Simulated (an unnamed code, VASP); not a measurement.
## Zn: VASP beside the unnamed code

```
Zn
1.0
     2.57097    0.00000    0.00000
    -1.28549    2.22653    0.00000
     0.00000    0.00000    4.73619
Zn
2
Direct
  0.33333 0.66667 0.25000
  0.66667 0.33333 0.75000
```

Alike in both runs: functional LDA; k mesh 13 × 13 × 7; occupations fermi-dirac, width 0.1 eV; no spin polarisation.

The unnamed code relaxed the structure, and its values are those at the end. VASP's run is a single point on that final structure, the one shown.

|  | VASP | unnamed code |
| --- | --- | --- |
| version | VASP 6.6.1 | unnamed code |
| potentials or method | VASP PAW LDA potentials, release 64 (Zn), cutoff 520 eV | plane waves (420 eV) with PAW, scalar-relativistic |
| valence electrons in the cell | 24 | 24 |

```tsv
	VASP	unnamed code	unnamed code less VASP
pressure (GPa)	0.7	0.0	-0.72
```

LDA's correlation is that of Perdew and Zunger in VASP and of Perdew and Wang (1992) in the unnamed code.
